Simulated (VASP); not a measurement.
# Si2As2O (I4/mmm) in VASP: a series of runs

The runs below take Si2As2O through single point, relaxation of cell and atoms, with PBE.

Everything below comes from runs of VASP 6.6.1. Logs are shortened: lines on timing, memory, paths and dates and some standing lists are left out, and cuts for length are marked.

**1. The cell of the first run**

It takes space group I4/mmm (No. 139, tetragonal). The conventional cell has a = 4.008 Å, b = 4.008 Å, c = 9.762 Å, α = 90.00°, β = 90.00°, γ = 90.00°. Within 3.2 Å of Si (site symmetry -4m2) lie 4 As at 2.37 Å and 4 Si at 2.83 Å and 4 O at 3.16 Å. Within 3.1 Å of As (site symmetry 4mm) lie 1 As at 2.34 Å and 4 Si at 2.37 Å and 4 O at 3.07 Å. Within 4.1 Å of O (site symmetry 4/mmm) lie 10 As at 3.07 to 3.71 Å and 8 Si at 3.16 Å and 4 O at 4.01 Å.

The cell was generated, and may not be a known phase.

**2. Single point, PBE**

INCAR

```
SYSTEM = Si2As2O
  PREC = Accurate
  ENCUT = 520
  EDIFF = 1E-6
  ISMEAR = 0
  SIGMA = 0.1
  LREAL = .FALSE.
  LASPH = .TRUE.
  NELM = 80
  ALGO = Fast
  ISIF = 2
  LWAVE = .FALSE.
  LCHARG = .TRUE.
  GGA = PE
  LELF = .TRUE.
  LVHAR = .TRUE.
  NBANDS = 20
```

KPOINTS

```
regular mesh
0
G
  6 6 6
  0 0 0
```

POSCAR

```
Si2As2O
1.0
   -2.0037952000      2.0037952000      4.8810293900
    2.0037952000     -2.0037952000      4.8810293900
    2.0037952000      2.0037952000     -4.8810293900
Si As O
2 2 1
Direct
    0.2500000000      0.7500000000      0.5000000000
    0.7500000000      0.2500000000      0.5000000000
    0.3801606000      0.3801606000      0.0000000000
    0.6198394000      0.6198394000      0.0000000000
    0.0000000000      0.0000000000      0.0000000000
```

Potentials or basis: VASP PAW PBE potentials, release 64 (Si, As, O).

Run with:

```sh
$ cat potpaw_PBE.64/Si/POTCAR potpaw_PBE.64/As/POTCAR potpaw_PBE.64/O/POTCAR > POTCAR
$ mpirun -np 1 vasp_std > vasp.out
```

OUTCAR:

```text
SYSTEM = Si2As2O
   PREC = Accurate
   ENCUT = 520
   EDIFF = 1E-6
   ISMEAR = 0
   LREAL = .FALSE.
   LASPH = .TRUE.
   NELM = 80
   ISIF = 2
   GGA = PE

 ion  position               nearest neighbor table
   1  0.250  0.750  0.500-   4 2.37   4 2.37   3 2.37   3 2.37   2 2.83   2 2.83   2 2.83   2 2.83

   2  0.750  0.250  0.500-   4 2.37   4 2.37   3 2.37   3 2.37   1 2.83   1 2.83   1 2.83   1 2.83

   3  0.380  0.380  0.000-   4 2.34   2 2.37   1 2.37   1 2.37   2 2.37
   4  0.620  0.620  0.000-   3 2.34   2 2.37   1 2.37   1 2.37   2 2.37
   5  0.000  0.000  0.000-

  LATTYP: Found a body centered tetragonal cell.
 ALAT       =     4.0075904000
 C/A-ratio  =     2.4358923457

  Lattice vectors:

 A1 = (  -2.0037952000,   2.0037952000,   4.8810293900)
 A2 = (   2.0037952000,  -2.0037952000,   4.8810293900)
 A3 = (   2.0037952000,   2.0037952000,  -4.8810293900)

Analysis of symmetry for initial positions (statically):
=====================================================================
 Subroutine PRICEL returns:
 Original cell was already a primitive cell.

 Routine SETGRP: Setting up the symmetry group for a
 body centered tetragonal supercell.

 Subroutine GETGRP returns: Found 16 space group operations
 (whereof 16 operations were pure point group operations)
 out of a pool of 16 trial point group operations.

The static configuration has the point symmetry D_4h.

Analysis of symmetry for dynamics (positions and initial velocities):
=====================================================================
 Subroutine PRICEL returns:
 Original cell was already a primitive cell.

 Routine SETGRP: Setting up the symmetry group for a
 body centered tetragonal supercell.

 Subroutine GETGRP returns: Found 16 space group operations
 (whereof 16 operations were pure point group operations)
 out of a pool of 16 trial point group operations.

The dynamic configuration has the point symmetry D_4h.

 Subroutine INISYM returns: Found 16 space group operations
 (whereof 16 operations are pure point group operations),
 and found     1 'primitive' translations

----------------------------------------------------------------------------------------

                                     Primitive cell

  volume of cell :      78.3931

  direct lattice vectors                    reciprocal lattice vectors
    -2.003795200  2.003795200  4.881029390     0.000000000  0.249526499  0.102437408
     2.003795200 -2.003795200  4.881029390     0.249526499  0.000000000  0.102437408
     2.003795200  2.003795200 -4.881029390     0.249526499  0.249526499  0.000000000

[... 94 lines left out ...]
   NFREE  =      0    steps in history (QN), initial steepest desc. (CG)
   ISIF   =      2    stress and relaxation
   ISYM   =      2    0-nonsym 1-usesym 2-fastsym
   POTIM  = 0.5000    time-step for ionic-motion
   TEBEG  =    0.0;   TEEND  =   0.0 temperature during run
   PSTRESS=    0.0 pullay stress
   NELECT =      24.0000    total number of electrons
   NUPDOWN=      -1.0000    fix difference up-down
   EMIN   =  10.00;   EMAX   =-10.00  energy-range for DOS
   EFERMI =   0.00;   METHOD = LEGACY
   ISMEAR =     0;   SIGMA  =   0.10  broadening in eV -4-tet -1-fermi 0-gaus
   EFERMI_NEDOS =   21; number of points for ismear=-14 and -15
   IALGO  =     68    algorithm
   IMIX   =      4    mixing-type and parameters
     AMIX     =   0.40;   BMIX     =  1.00
     AMIX_MAG =   1.60;   BMIX_MAG =  1.00
  volume/ion in A,a.u.               =      15.68       105.80
  Fermi-wavevector in a.u.,A,eV,Ry     =   1.103365  2.085058 16.563929  1.217414
  Thomas-Fermi vector in A             =   2.239822
   LORBIT       =      0    0 simple, 1 ext, 2 COOP (PROOUT), +10 PAW based schemes
   GGA     = PE    functional components
   LHFCALC =     F    Hartree Fock is set to
   AEXX    =    0.0000 exact exchange contribution
   IVDW    =     0    specifies the selected vdW correction
   LEPSILON=     F    determine dielectric tensor
   LRPA    =     F    only Hartree local field effects (RPA)
 non-spin polarized calculation
 RMM-DIIS sequential band-by-band and
 Gauss-broadening in eV      SIGMA  =   0.10
  energy-cutoff  :      520.00
  volume of cell :       78.39
 maximum number of plane-waves:      2131
 NGX is ok and might be reduce to    42

 number of electron      24.0000001 magnetization

 Free energy of the ion-electron system (eV)
  ---------------------------------------------------
  ext. energy  EPLUGINS =         0.00000000
  ---------------------------------------------------
  free energy    TOTEN  =       -21.64380467 eV

  energy without entropy =      -21.62774066  energy(sigma->0) =      -21.63577266

 E-fermi :   6.6400     XC(G=0): -10.5518

 val. band max:        6.6205858358   @ k =  -0.1667   0.1667   0.1667
 cond. band min:       6.6559285055   @ k =   0.5000   0.5000  -0.0000
 fundamental gap:      0.0353426697
 Fermi energy:         6.6399852768

 k-point     1 :       0.0000    0.0000    0.0000
  band No.  band energies     occupation
      1      -9.7600      2.00000
      2      -7.9843      2.00000
      3      -4.5393      2.00000
      4      -1.9050      2.00000
      5       0.9890      2.00000
      6       0.9890      2.00000
[... 541 lines left out ...]
     19      11.1414      0.00000
     20      12.7214      0.00000

 [... further k-points ...]

------------------------ aborting loop because EDIFF is reached ----------------------------------------

  FORCE on cell =-STRESS in cart. coord.  units (eV):
  Direction    XX          YY          ZZ          XY          YZ          ZX
  --------------------------------------------------------------------------------------
  -------------------------------------------------------------------------------------
  Total        6.0292879      6.0292879      8.7172112      0.0000000      0.0000000      0.0000000
  in kB      123.2249142    123.2249142    178.1599451      0.0000000      0.0000000      0.0000000
  external PRESSURE =     141.5365912 kB  Pullay stress =       0.0000000 kB

 VOLUME and BASIS-vectors are now :
 -----------------------------------------------------------------------------
  energy-cutoff  :      520.00
  volume of cell :       78.39
      direct lattice vectors                 reciprocal lattice vectors
    -2.003795200  2.003795200  4.881029390     0.000000000  0.249526499  0.102437408
     2.003795200 -2.003795200  4.881029390     0.249526499  0.000000000  0.102437408
     2.003795200  2.003795200 -4.881029390     0.249526499  0.249526499  0.000000000

 POSITION                                       TOTAL-FORCE (eV/Angst)
 -----------------------------------------------------------------------------------
      2.00380      0.00000      2.44051         0.000000      0.000000      0.000000
      0.00000      2.00380      2.44051         0.000000      0.000000     -0.000000
      0.00000      0.00000      3.71115         0.000000      0.000000     -0.922594
      0.00000      0.00000      6.05091        -0.000000     -0.000000      0.922594
      0.00000      0.00000      0.00000         0.000000      0.000000      0.000000
 -----------------------------------------------------------------------------------
    total drift:                               -0.000000     -0.000000     -0.000000

  FREE ENERGIE OF THE ION-ELECTRON SYSTEM (eV)
  ---------------------------------------------------
  free  energy   TOTEN  =       -21.6438046679 eV

  energy  without entropy=      -21.6277406557  energy(sigma->0) =      -21.63577266
```

Wall time 2.6 min (1 thread of Oxide Virtual Turin-like, shared host); peak memory 0.24 GiB.

What came out:

| Property | Result |
| --- | --- |
| Free energy | -21.6438 eV |
| Pressure | 14.2 GPa |
| Largest force | 0.923 eV/Å |
| Band gap on the k mesh | zero (bands 12 and 13 overlap by 1.25 eV) |

Forces on the atoms (eV/Å):
```
Si   0.000  0.000  0.000
Si   0.000  0.000  0.000
As   0.000  0.000 -0.923
As   0.000  0.000  0.923
O    0.000  0.000  0.000
```

Levels at points of the mesh, in eV from the Fermi level:
```tsv
k point	band 8	band 9	band 10	band 11	band 12	band 13	band 14	band 15	band 16	band 17
(0.00, 0.00, 0.00)	-3.37	-3.37	-2.91	-0.32	-0.32	0.52	1.41	2.47	4.72	4.81
(0.50, 0.00, 0.00)	-3.92	-2.21	-1.07	-0.94	-0.85	-0.34	0.82	2.07	4.09	5.25
(0.50, 0.50, 0.00)	-3.96	-3.01	-1.74	-0.07	0.02	1.79	2.79	5.38	5.77	5.87
(0.50, 0.50, 0.50)	-2.45	-1.54	-1.54	-1.13	-0.76	-0.76	-0.55	1.33	3.38	3.38
```

Caveat: the stress differs along the axes, from 12 to 18 GPa.

**3. Single point, PBE**

This run uses another cell than the first one, of 17.22 Å³/atom.

INCAR

```
  PREC = Accurate
  ENCUT = 520
  EDIFF = 1E-6
  ISMEAR = 0
  SIGMA = 0.1
  LREAL = F
  LASPH = T
  NELM = 80
  ALGO = Fast
  ISIF = 2
  LWAVE = F
  LCHARG = T
  GGA = PE
  LELF = T
  LVHAR = T
  NBANDS = 20
```

KPOINTS

```
regular mesh
0
Gamma
  6 6 6
```

POSCAR

```
Si2As2O
1.0
   -2.5764993631      2.5764993631      3.2417301289
    2.5764993631     -2.5764993631      3.2417301289
    2.5764993631      2.5764993631     -3.2417301289
Si As O
2 2 1
Direct
    0.2500000000      0.7500000000      0.5000000000
    0.7500000000      0.2500000000      0.5000000000
    0.2932722885      0.2932722885      0.0000000000
    0.7067277115      0.7067277115      0.0000000000
    0.0000000000      0.0000000000      0.0000000000
```

Potentials or basis: VASP PAW PBE potentials, release 64 (Si, As, O).

Run with:

```sh
$ cat potpaw_PBE.64/Si/POTCAR potpaw_PBE.64/As/POTCAR potpaw_PBE.64/O/POTCAR > POTCAR
$ mpirun -np 1 vasp_std > vasp.out
```

It took 1.8 min on 1 thread of Oxide Virtual Turin-like, shared host; peak memory 0.19 GiB.

Results (log left out):

```yaml
Free_energy: -23.9770 eV
Pressure: 0.3 GPa
Largest_force: 0.027 eV/Å
Band_gap_on_the_k_mesh: zero (bands 12 and 13 overlap by 2.37 eV)
```

Forces on the atoms (eV/Å):
```
Si   0.000  0.000  0.000
Si   0.000  0.000  0.000
As   0.000  0.000  0.027
As   0.000  0.000 -0.027
O    0.000  0.000  0.000
```

Stress tensor (GPa, compression positive):
```
0.38 0.00 0.00
0.00 0.38 0.00
0.00 0.00 0.23
```

Levels at points of the mesh, in eV from the Fermi level:
```tsv
k point	band 8	band 9	band 10	band 11	band 12	band 13	band 14	band 15	band 16	band 17
(0.00, 0.00, 0.00)	-4.39	-4.39	-4.00	-1.98	-1.98	-1.25	-0.29	2.87	3.87	4.46
(0.50, 0.00, 0.00)	-4.65	-2.84	-1.31	-0.72	-0.19	0.44	1.74	2.88	3.41	5.42
(0.50, 0.50, 0.00)	-2.70	-2.45	-1.72	-0.04	0.91	1.72	1.82	2.00	2.27	2.71
(0.50, 0.50, 0.50)	-2.76	-1.85	-1.85	-1.79	-1.79	-1.11	1.41	4.46	4.68	6.96
```

**4. Single point, PBE**

This run uses another cell than the first one, of 17.23 Å³/atom.

INCAR

```
SYSTEM = Si2As2O
  ALGO = Fast
  EDIFF = 1E-7
  ENCUT = 520
  GGA = PE
  ISIF = 2
  ISMEAR = 0
  LASPH = .TRUE.
  LCHARG = .TRUE.
  LELF = .TRUE.
  LREAL = .FALSE.
  LVHAR = .TRUE.
  LWAVE = .FALSE.
  NBANDS = 20
  NELM = 60
  PREC = Accurate
  SIGMA = 0.1
```

KPOINTS

```
k-points
0
G
  10 10 10
  0 0 0
```

POSCAR

```
Si2As2O
1.0
   -2.5732679722      2.5732679722      3.2534337303
    2.5732679722     -2.5732679722      3.2534337303
    2.5732679722      2.5732679722     -3.2534337303
Si As O
2 2 1
Direct
    0.2500000000      0.7500000000      0.5000000000
    0.7500000000      0.2500000000      0.5000000000
    0.2944446698      0.2944446698      0.0000000000
    0.7055553302      0.7055553302      0.0000000000
    0.0000000000      0.0000000000      0.0000000000
```

Run with:

```sh
$ cat potpaw_PBE.64/Si/POTCAR potpaw_PBE.64/As/POTCAR potpaw_PBE.64/O/POTCAR > POTCAR
$ mpirun -np 1 vasp_std > vasp.out
```

Run time: 4.5 min. Hardware: 1 thread of Oxide Virtual Turin-like, shared host; peak memory 0.29 GiB.

It converged, with:

```
Free energy            : -23.9662 eV
Pressure               : 0.2 GPa
Largest force          : 0.056 eV/Å
Band gap on the k mesh : zero (bands 12 and 13 overlap by 2.35 eV)
```

Forces on the atoms (eV/Å):
```
Si   0.000  0.000  0.000
Si   0.000  0.000  0.000
As   0.000  0.000  0.056
As   0.000  0.000 -0.056
O    0.000  0.000  0.000
```

Stress tensor (GPa, compression positive):
```
0.12 0.00 0.00
0.00 0.12 0.00
0.00 0.00 0.36
```

Levels at points of the mesh, in eV from the Fermi level:
```
           k point  band 10  band 11  band 12  band 13  band 14  band 15
(0.00, 0.00, 0.00)    -4.09    -2.11    -2.11    -1.35    -0.47     2.78
(0.50, 0.00, 0.00)    -1.44    -0.83    -0.30     0.33     1.62     2.74
(0.50, 0.50, 0.00)    -1.88    -0.13     0.82     1.62     1.72     1.89
(0.50, 0.50, 0.50)    -1.95    -1.89    -1.89    -1.23     1.26     4.35
```

**5. Relaxation of cell and atoms, PBE**

This run uses another cell than the first one, of 17.22 Å³/atom.

INCAR

```
SYSTEM = Si2As2O
  PREC = Accurate
  ENCUT = 600
  EDIFF = 1E-7
  ISMEAR = 0
  SIGMA = 0.1
  LREAL = .False.
  LASPH = .True.
  NELM = 60
  ALGO = Fast
  ISIF = 3
  LWAVE = .False.
  LCHARG = .False.
  GGA = PE
  IBRION = 2
  NSW = 100
  EDIFFG = -0.01
```

KPOINTS

```
regular mesh
0
Gamma
  10 10 10
  0 0 0
```

POSCAR

```
Si2As2O
1.0
   -2.5764993631      2.5764993631      3.2417301289
    2.5764993631     -2.5764993631      3.2417301289
    2.5764993631      2.5764993631     -3.2417301289
Si As O
2 2 1
Direct
    0.2500000000      0.7500000000      0.5000000000
    0.7500000000      0.2500000000      0.5000000000
    0.2932722885      0.2932722885      0.0000000000
    0.7067277115      0.7067277115      0.0000000000
    0.0000000000      0.0000000000      0.0000000000
```

Run with:

```sh
$ cat potpaw_PBE.64/Si/POTCAR potpaw_PBE.64/As/POTCAR potpaw_PBE.64/O/POTCAR > POTCAR
$ mpirun -np 1 vasp_std > vasp.out
```

Run time: 17 min. Hardware: 1 thread of Oxide Virtual Turin-like, shared host; peak memory 0.35 GiB.

Results (log left out):

```
Free energy                           : -23.9691 eV
Relaxed volume                        : 17.24 Å³/atom
Relaxed cell                          : a = 4.883 Å, b = 4.883 Å, c = 4.883 Å, α = 116.48°, β = 116.48°, γ = 96.21°
Space group after relaxing (to 0.1 Å) : I4/mmm (No. 139)
Energy gained by relaxing             : 0.5 meV/atom
Ionic steps                           : 7
Pressure after relaxing               : 0.0 GPa
Largest force after relaxing          : 0.006 eV/Å
Band gap on the k mesh                : zero (bands 12 and 13 overlap by 2.36 eV)
```

Forces on the atoms (eV/Å):
```
Si   0.000  0.000  0.000
Si   0.000  0.000  0.000
As   0.000  0.000  0.006
As   0.000  0.000 -0.006
O    0.000  0.000  0.000
```

Step by step:
| step | energy change (eV) | largest force (eV/Å) | pressure (GPa) | volume (Å³) |
| --- | --- | --- | --- | --- |
| 1 | 0.0000 | 0.1157 | 0.46 | 86.08 |
| 2 | -0.0016 | 0.0263 | -0.27 | 86.69 |
| 3 | -0.0016 | 0.0354 | -0.20 | 86.63 |
| 4 | -0.0022 | 0.0300 | -0.13 | 86.48 |
| 5 | -0.0025 | 0.0236 | -0.05 | 86.31 |
| 6 | -0.0026 | 0.0214 | -0.03 | 86.26 |
| 7 | -0.0026 | 0.0062 | 0.00 | 86.18 |

Final structure:
```
CELL_PARAMETERS angstrom
-2.57040 2.57040 3.26085
2.57040 -2.57040 3.26085
2.57040 2.57040 -3.26085
ATOMIC_POSITIONS crystal
Si 0.25000 0.75000 0.50000
Si 0.75000 0.25000 0.50000
As 0.29540 0.29540 0.00000
As 0.70460 0.70460 0.00000
O 0.00000 0.00000 0.00000
```

Levels at points of the mesh, in eV from the Fermi level:
```
           k point  band 8  band 9  band 10  band 11  band 12  band 13  band 14  band 15  band 16
(0.00, 0.00, 0.00)   -4.39   -4.39    -4.07    -2.12    -2.12    -1.34    -0.51     2.79     3.67
(0.50, 0.00, 0.00)   -4.76   -2.87    -1.43    -0.83    -0.31     0.35     1.62     2.73     3.33
(0.50, 0.50, 0.00)   -2.79   -2.48    -1.92    -0.12     0.84     1.64     1.74     1.90     2.18
(0.50, 0.50, 0.50)   -2.89   -1.93    -1.93    -1.88    -1.88    -1.23     1.23     4.34     4.45
```

**6. The runs side by side**

| task | cell | k mesh | cutoff (eV) | gap on the mesh (eV) | pressure (GPa) | largest force (eV/Å) |
| --- | --- | --- | --- | --- | --- | --- |
| single point | a = 5.644 Å, angles 138.4, 138.4, 60.3°, 5 atoms, atomic positions A | 6 × 6 × 6 | 520 | none | 14.2 | 0.92 |
| single point | a = 4.877 Å, angles 116.2, 116.2, 96.7°, 5 atoms, atomic positions B | 6 × 6 × 6 | 520 | none | 0.3 | 0.03 |
| single point | a = 4.881 Å, angles 116.4, 116.4, 96.4°, 5 atoms, atomic positions C | 10 × 10 × 10 | 520 | none | 0.2 | 0.06 |
| relaxation of cell and atoms | relaxed from a = 4.877 Å, angles 116.2, 116.2, 96.7°, 5 atoms, atomic positions B | 10 × 10 × 10 | 600 | none | 0.0 | 0.01 |

Alike in all rows: level PBE; potentials or basis VASP PAW PBE potentials, release 64 (Si, As, O); no spin polarisation; smearing gaussian 0.1 eV.

Caveats: the stress differs along the axes, from 12 to 18 GPa (at least some runs).

Absolute energies hang on the potentials; compare differences alone.

The gap in the log of VASP goes by the Fermi energy; the results here count the filled bands.